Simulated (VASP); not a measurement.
# Zr in VASP: single point with PBEsol+D3(BJ)

Aim: the single point of Zr with PBEsol+D3(BJ).

Everything below comes from runs of VASP 6.6.1. Logs are shortened: lines on timing, memory, paths and dates and some standing lists are left out, and cuts for length are marked.

**1. The cell of the first run**

The cell holds a slab with vacuum, 3 atoms: a = 3.176 Å, b = 3.176 Å, c = 25.130 Å, α = 90.00°, β = 90.00°, γ = 120.00°.

**2. Single point, PBEsol+D3(BJ)**

The input, INCAR:

```
PREC     = Accurate       # precision mode
ENCUT    = 400            # plane-wave cutoff, eV
EDIFF    = 1E-6           # SCF threshold, eV
ISMEAR   = 1              # smearing method
SIGMA    = 0.1            # smearing width, eV
LREAL    = F              # projectors in reciprocal space
LASPH    = T              # aspherical terms in the spheres
NELM     = 120            # most SCF steps
ALGO     = Normal         # electronic algorithm
ISIF     = 2              # what is computed and relaxed
LWAVE    = F              # write WAVECAR
LCHARG   = T              # write CHGCAR
LDIPOL   = T            
IDIPOL   = 3            
DIPOL    = 0.5 0.5 0.376
GGA      = PS             # functional
IVDW     = 12             # dispersion correction
LELF     = T              # ELF
LVHAR    = T            
LVACPOTAV= T            
NBANDS   = 25             # bands
GGA_COMPAT= F            
NELMDL   = -8
```

The input, KPOINTS:

```
Automatic mesh
0
Gamma
  12 12 1
```

The input, POSCAR:

```
Zr
1.0
    3.1756135791      0.0000000000      0.0000000000
   -1.5878067895      2.7501620321      0.0000000000
    0.0000000000      0.0000000000     25.1298156220
Zr
3
Direct
    0.3333333333      0.6666666667      0.2785535758
    0.6666666667      0.3333333333      0.3731743072
    0.3333333333      0.6666666667      0.4754283163
```

Potentials or basis: VASP PAW PBE potentials, release 64 (Zr_sv).

Command:

```bash
$ cat potpaw_PBE.64/Zr_sv/POTCAR > POTCAR
$ mpirun -np 1 vasp_std > vasp.out
```

OUTCAR:

```text
PREC = Accurate
   ENCUT = 400
   EDIFF = 1E-6
   ISMEAR = 1
   LREAL = F
   LASPH = T
   NELM = 120
   ISIF = 2
   GGA = PS
   IVDW = 12
   NELMDL = -8
 IVDW          = 12

 ion  position               nearest neighbor table
   1  0.333  0.667  0.279-   2 3.00   2 3.00   2 3.00
   2  0.667  0.333  0.373-   1 3.00   1 3.00   1 3.00   3 3.16   3 3.16   3 3.16
   3  0.333  0.667  0.475-   2 3.16   2 3.16   2 3.16

  LATTYP: Found a hexagonal cell.
 ALAT       =     3.1756135791
 C/A-ratio  =     7.9133732729

  Lattice vectors:

 A1 = (   3.1756135791,   0.0000000000,   0.0000000000)
 A2 = (  -1.5878067895,   2.7501620321,   0.0000000000)
 A3 = (   0.0000000000,   0.0000000000,  25.1298156220)

Analysis of symmetry for initial positions (statically):
=====================================================================
 Subroutine PRICEL returns:
 Original cell was already a primitive cell.

 Routine SETGRP: Setting up the symmetry group for a
 hexagonal supercell.

 Subroutine GETGRP returns: Found  6 space group operations
 (whereof  6 operations were pure point group operations)
 out of a pool of 24 trial point group operations.

The static configuration has the point symmetry C_3v.

Analysis of symmetry for dynamics (positions and initial velocities):
=====================================================================
 Subroutine PRICEL returns:
 Original cell was already a primitive cell.

 Routine SETGRP: Setting up the symmetry group for a
 hexagonal supercell.

 Subroutine GETGRP returns: Found  6 space group operations
 (whereof  6 operations were pure point group operations)
 out of a pool of 24 trial point group operations.

The dynamic configuration has the point symmetry C_3v.

 Subroutine INISYM returns: Found  6 space group operations
 (whereof  6 operations are pure point group operations),
 and found     1 'primitive' translations

----------------------------------------------------------------------------------------

                                     Primitive cell

  volume of cell :     219.4700

  direct lattice vectors                    reciprocal lattice vectors
     3.175613579  0.000000000  0.000000000     0.314899775  0.181807470  0.000000000
    -1.587806790  2.750162032  0.000000000     0.000000000  0.363614939  0.000000000
     0.000000000  0.000000000 25.129815622     0.000000000  0.000000000  0.039793368

  length of vectors
     3.175613579  3.175613579 25.129815622     0.363614939  0.363614939  0.039793368

  position of ions in fractional coordinates (direct lattice)
     0.333333333  0.666666667  0.278553576
     0.666666667  0.333333333  0.373174307
     0.333333333  0.666666667  0.475428316

  ion indices of the primitive-cell ions
   primitive index   ion index
                 1           1
                 2           2
                 3           3

----------------------------------------------------------------------------------------

 KPOINTS: Automatic mesh

Automatic generation of k-mesh.
 Grid dimensions read from file:
 generate k-points for:   12   12    1

 Generating k-lattice:

  Cartesian coordinates                     Fractional coordinates (reciprocal lattice)
     0.026241648  0.015150622  0.000000000     0.083333333  0.000000000  0.000000000
     0.000000000  0.030301245  0.000000000     0.000000000  0.083333333  0.000000000
     0.000000000  0.000000000  0.039793368     0.000000000  0.000000000  1.000000000

  Length of vectors
     0.030301245  0.030301245  0.039793368

  Shift w.r.t. Gamma in fractional coordinates (k-lattice)
     0.000000000  0.000000000  0.000000000

 Subroutine IBZKPT returns following result:
 ===========================================

 Found     19 irreducible k-points:

 Following reciprocal coordinates:
            Coordinates               Weight
  0.000000  0.000000  0.000000      1.000000
  0.083333  0.000000  0.000000      6.000000
  0.166667  0.000000  0.000000      6.000000
  0.250000  0.000000  0.000000      6.000000
  0.333333  0.000000  0.000000      6.000000
  0.416667  0.000000  0.000000      6.000000
[... 11 lines left out ...]
  0.333333  0.250000  0.000000     12.000000
  0.333333  0.333333  0.000000      2.000000
   k-points           NKPTS =     19   k-points in BZ     NKDIM =     19   number of bands    NBANDS=     25
   number of dos      NEDOS =    301   number of ions     NIONS =      3
   total plane-waves  NPLWV =  96768
   dimension x,y,z NGX =    24 NGY =   24 NGZ =  168
   dimension x,y,z NGXF=    48 NGYF=   48 NGZF=  336
   ions per type =               3
   NGX,Y,Z   is equivalent  to a cutoff of  12.56, 12.56, 11.11 a.u.
   NGXF,Y,Z  is equivalent  to a cutoff of  25.13, 25.13, 22.23 a.u.
 SYSTEM =  unknown system
   PREC   = accura    normal or accurate (medium, high low for compatibility)
   ISTART =      0    job   : 0-new  1-cont  2-samecut
   ICHARG =      2    charge: 1-file 2-atom 10-const
   ISPIN  =      1    spin polarized calculation?
   LNONCOLLINEAR =      F non collinear calculations
   LSORBIT =      F    spin-orbit coupling
   LASPH  =      T    aspherical Exc in radial PAW
   ENCUT  =  400.0 eV  29.40 Ry    5.42 a.u.   5.18  5.18 40.98*2*pi/ulx,y,z
   NELM   =    120;   NELMIN=  2; NELMDL= -8     # of ELM steps
   EDIFF  = 0.1E-05   stopping-criterion for ELM
   LREAL  =      F    real-space projection
   EDIFFG = 0.1E-04   stopping-criterion for IOM
   NSW    =      0    number of steps for IOM
   IBRION =     -1    ionic relax: 0-MD 1-quasi-New 2-CG
   NFREE  =      0    steps in history (QN), initial steepest desc. (CG)
   ISIF   =      2    stress and relaxation
   ISYM   =      2    0-nonsym 1-usesym 2-fastsym
   POTIM  = 0.5000    time-step for ionic-motion
   TEBEG  =    0.0;   TEEND  =   0.0 temperature during run
   PSTRESS=    0.0 pullay stress
   NELECT =      36.0000    total number of electrons
   NUPDOWN=      -1.0000    fix difference up-down
   EMIN   =  10.00;   EMAX   =-10.00  energy-range for DOS
   EFERMI =   0.00;   METHOD = LEGACY
   ISMEAR =     1;   SIGMA  =   0.10  broadening in eV -4-tet -1-fermi 0-gaus
   EFERMI_NEDOS =   21; number of points for ismear=-14 and -15
   IALGO  =     38    algorithm
   IMIX   =      4    mixing-type and parameters
     AMIX     =   0.40;   BMIX     =  1.00
     AMIX_MAG =   1.60;   BMIX_MAG =  1.00
  volume/ion in A,a.u.               =      73.16       493.69
  Fermi-wavevector in a.u.,A,eV,Ry     =   0.896157  1.693490 10.926794  0.803097
  Thomas-Fermi vector in A             =   2.018579
   LORBIT       =      0    0 simple, 1 ext, 2 COOP (PROOUT), +10 PAW based schemes
   GGA     = PS    functional components
   LHFCALC =     F    Hartree Fock is set to
   AEXX    =    0.0000 exact exchange contribution
   IVDW    =    12    specifies the selected vdW correction
   LEPSILON=     F    determine dielectric tensor
   LRPA    =     F    only Hartree local field effects (RPA)
 non-spin polarized calculation
 Methfessel and Paxton  Order N= 1 SIGMA  =   0.10
  energy-cutoff  :      400.00
  volume of cell :      219.47
 maximum number of plane-waves:      4018
 NGX is ok and might be reduce to    24

 dipolmoment           0.000000      0.000000      0.013848 electrons x Angstroem

 number of electron      36.0000000 magnetization

 dipolmoment           0.000000      0.000000     -0.008380 electrons x Angstroem

 Free energy of the ion-electron system (eV)
  ---------------------------------------------------
  ext. energy  EPLUGINS =         0.00000000
  ---------------------------------------------------
  free energy    TOTEN  =       -25.30637693 eV

  energy without entropy =      -25.30622770  energy(sigma->0) =      -25.30632719

 E-fermi :  -0.0728     XC(G=0):  -4.2713

 val. band max:       -0.1075225725   @ k =   0.3333   0.0000   0.0000
 cond. band min:      -0.0721013440   @ k =   0.4167   0.0833   0.0000
 fundamental gap:      0.0354212285
 Fermi energy:        -0.0727902328

 k-point     1 :       0.0000    0.0000    0.0000
  band No.  band energies     occupation
      1     -48.7669      2.00000
      2     -48.7168      2.00000
      3     -48.2531      2.00000
      4     -27.1692      2.00000
      5     -26.8889      2.00000
      6     -26.3657      2.00000
[... 17 lines left out ...]
     24       1.3858     -0.00000
     25       1.4491     -0.00000

 k-point     2 :       0.0833    0.0000    0.0000
  band No.  band energies     occupation
      1     -48.7597      2.00000
      2     -48.7092      2.00000
      3     -48.2470      2.00000
      4     -27.1514      2.00000
      5     -26.8863      2.00000
      6     -26.4239      2.00000
[... 17 lines left out ...]
     24       1.4649     -0.00000
     25       1.5508     -0.00000

 k-point     3 :       0.1667    0.0000    0.0000
  band No.  band energies     occupation
      1     -48.7401      2.00000
      2     -48.6884      2.00000
      3     -48.2301      2.00000
      4     -27.1032      2.00000
      5     -26.8835      2.00000
      6     -26.5801      2.00000
[... 17 lines left out ...]
     24       1.5592     -0.00000
     25       2.0270      0.00000

 k-point     4 :       0.2500    0.0000    0.0000
  band No.  band energies     occupation
      1     -48.7131      2.00000
      2     -48.6596      2.00000
      3     -48.2069      2.00000
      4     -27.0473      2.00000
      5     -26.8965      2.00000
      6     -26.7741      2.00000
[... 17 lines left out ...]
     24       2.1829      0.00000
     25       2.5356      0.00000

 k-point     5 :       0.3333    0.0000    0.0000
  band No.  band energies     occupation
      1     -48.6861      2.00000
      2     -48.6306      2.00000
      3     -48.1837      2.00000
      4     -27.0716      2.00000
      5     -26.9888      2.00000
      6     -26.9196      2.00000
[... 17 lines left out ...]
     24       2.7095      0.00000
     25       2.8922      0.00000

 k-point     6 :       0.4167    0.0000    0.0000
  band No.  band energies     occupation
      1     -48.6663      2.00000
      2     -48.6091      2.00000
      3     -48.1666      2.00000
      4     -27.1790      2.00000
      5     -27.1215      2.00000
      6     -26.9821      2.00000
[... 17 lines left out ...]
     24       3.2622      0.00000
     25       3.6072      0.00000
[... 253 lines left out ...]
 k-point    16 :       0.4167    0.1667    0.0000
  band No.  band energies     occupation
      1     -48.6527      2.00000
      2     -48.5944      2.00000
      3     -48.1549      2.00000
      4     -27.1555      2.00000
      5     -27.1065      2.00000
      6     -26.9709      2.00000
[... 17 lines left out ...]
     24       3.4612      0.00000
     25       3.8179      0.00000

 k-point    17 :       0.2500    0.2500    0.0000
  band No.  band energies     occupation
      1     -48.6591      2.00000
      2     -48.6012      2.00000
      3     -48.1603      2.00000
      4     -27.0806      2.00000
      5     -27.0123      2.00000
      6     -26.9526      2.00000
[... 17 lines left out ...]
     24       2.9510      0.00000
     25       3.1520      0.00000

 k-point    18 :       0.3333    0.2500    0.0000
  band No.  band energies     occupation
      1     -48.6491      2.00000
      2     -48.5904      2.00000
      3     -48.1518      2.00000
      4     -27.0803      2.00000
      5     -27.0300      2.00000
      6     -26.9472      2.00000
[... 17 lines left out ...]
     24       3.3909      0.00000
     25       3.5689      0.00000

 k-point    19 :       0.3333    0.3333    0.0000
  band No.  band energies     occupation
      1     -48.6455      2.00000
      2     -48.5865      2.00000
      3     -48.1486      2.00000
      4     -27.0173      2.00000
      5     -26.9570      2.00000
      6     -26.9371      2.00000
[... 17 lines left out ...]
     24       3.4912      0.00000
     25       3.7475      0.00000

------------------------ aborting loop because EDIFF is reached ----------------------------------------

 Edisp (eV)   -1.13231

 E8    (eV) :    -0.8547

  FORCE on cell =-STRESS in cart. coord.  units (eV):
  Direction    XX          YY          ZZ          XY          YZ          ZX
  --------------------------------------------------------------------------------------
  -------------------------------------------------------------------------------------
  Total      -2.81155    -2.81155    -0.47825    -0.00000     0.00000    -0.00000
  in kB     -20.52494   -20.52494    -3.49129    -0.00000     0.00000    -0.00000
  external pressure =      -14.85 kB  Pullay stress =        0.00 kB

 VOLUME and BASIS-vectors are now :
 -----------------------------------------------------------------------------
  energy-cutoff  :      400.00
  volume of cell :      219.47
      direct lattice vectors                 reciprocal lattice vectors
     3.175613579  0.000000000  0.000000000     0.314899775  0.181807470  0.000000000
    -1.587806790  2.750162032  0.000000000     0.000000000  0.363614939  0.000000000
     0.000000000  0.000000000 25.129815622     0.000000000  0.000000000  0.039793368

 POSITION                                       TOTAL-FORCE (eV/Angst)
 -----------------------------------------------------------------------------------
     -0.00000      1.83344      7.00000        -0.000000     -0.000000     -0.237651
      1.58781      0.91672      9.37780        -0.000000      0.000000      0.593086
     -0.00000      1.83344     11.94743         0.000000      0.000000     -0.355435
 -----------------------------------------------------------------------------------
    total drift:                                0.000000     -0.000000      0.000008

  FREE ENERGIE OF THE ION-ELECTRON SYSTEM (eV)
  ---------------------------------------------------
  free  energy   TOTEN  =       -26.4386860689 eV

  energy  without entropy=      -26.4385368469  energy(sigma->0) =      -26.43863633

 vacuum level on the upper side and lower side of the slab         4.139         4.313
```

It took 3 min on 1 thread of Intel Xeon 8481C, shared host; peak memory 0.3 GiB.

What came out:

* Free energy: -26.4387 eV
* Largest force: 0.593 eV/Å
* Band gap on the k mesh: zero (bands 18 and 19 overlap by 1.16 eV)
* Dispersion energy per atom: -0.377 eV

Forces on the atoms (eV/Å):
```
Zr   0.000  0.000 -0.238
Zr   0.000  0.000  0.593
Zr   0.000  0.000 -0.355
```

Levels at points of the mesh, in eV from the Fermi level:
```csv
k point,band 15,band 16,band 17,band 18,band 19,band 20,band 21,band 22
"(0.00, 0.00, 0.00)",-3.07,-0.07,0.07,0.89,0.90,0.90,1.01,1.01
"(0.50, 0.00, 0.00)",-2.36,-1.44,-0.93,0.04,1.11,1.24,1.63,2.10
```

Caveat: the PAW data sets were made with another functional, which shifts forces and pressure a little.

The gap in the log of VASP goes by the Fermi energy; the results here count the filled bands.